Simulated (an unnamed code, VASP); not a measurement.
**One calculation of Be2C, two programs**

Contents of INCAR:

```
SYSTEM = Be2C
PREC     = Accurate       ! precision mode
ENCUT    = 600            ! plane-wave cutoff, eV
EDIFF    = 1E-6           ! SCF threshold, eV
ISMEAR   = 0              ! smearing method
SIGMA    = 0.02           ! smearing width, eV
LREAL    = .FALSE.        ! projectors in reciprocal space
LASPH    = .TRUE.         ! aspherical terms in the spheres
NELM     = 120            ! most SCF steps
ALGO     = Normal         ! electronic algorithm
ISIF     = 2              ! what is computed and relaxed
LWAVE    = .FALSE.        ! write WAVECAR
LCHARG   = .TRUE.         ! write CHGCAR
GGA      = PS             ! functional
LELF     = .TRUE.         ! ELF
LVHAR    = .TRUE.       
NBANDS   = 11             ! bands
GGA_COMPAT= .FALSE.
```

Contents of KPOINTS:

```
regular mesh
0
G
  12 12 12
  0 0 0
```

Contents of POSCAR:

```
Be2C
1.0
    0.0000000000      2.1010892000      2.1010892000
    2.1010892000      0.0000000000      2.1010892000
    2.1010892000      2.1010892000      0.0000000000
Be C
2 1
Direct
    0.2500000000      0.2500000000      0.2500000000
    0.7500000000      0.7500000000      0.7500000000
    0.0000000000      0.0000000000      0.0000000000
```

Input for the unnamed code:

```yaml
crystal:
  lattice:
    - [0.0, 2.1010892, 2.1010892]
    - [2.1010892, 0.0, 2.1010892]
    - [2.1010892, 2.1010892, 0.0]
  atoms:
    - { symbol: Be, position: [0.25, 0.25, 0.25] }
    - { symbol: Be, position: [0.75, 0.75, 0.75] }
    - { symbol: C, position: [0.0, 0.0, 0.0] }
basis:
  ecutwfc: 420
kpoints:
  mp_grid: { grid: [12, 12, 12] }
hamiltonian:
  xc: pbesol
scf:
  occupations: { method: gaussian, width: 0.02 }
output:
  forces: true
  stress: true
  eigenvalues: true
  populations: true
```

Alike in both runs: task single point; functional PBEsol; k mesh 12 × 12 × 12; occupations gaussian, width 0.02 eV; no spin polarisation.

|  | VASP | unnamed code |
| --- | --- | --- |
| version | VASP 6.6.1 | unnamed code |
| potentials or method | VASP PAW PBE potentials, release 64 (Be, C) | scalar-relativistic, plane waves, PAW |
| plane-wave cutoff (eV) | 600 | 420 |
| valence electrons in the cell | 8 | 8 |

VASP gave:

* gap on the k mesh at the Fermi level (eV): 1.10
* least direct gap on the mesh (eV): 4.24
* pressure (GPa): 18.7

Question: Estimate the unnamed code's values.

Answer: gap on the k mesh at the Fermi level (eV): 1.11; least direct gap on the mesh (eV): 4.26; pressure (GPa): 18.0.

VASP's potentials were made for PBE, not for PBEsol.

Cost of the runs:

- unnamed code: 2.4 s of wall time on 1 thread (processor not recorded), started by `dft run input.yaml --threads 1 --pin off --max-ram 1331MiB --backend cpu --events-out ev --progress --plain --runs-dir out`.

Each time is that of a single run on a host shared with other jobs, which can slow it. A run may also have computed things that aren't shown. The unnamed code was a development build.
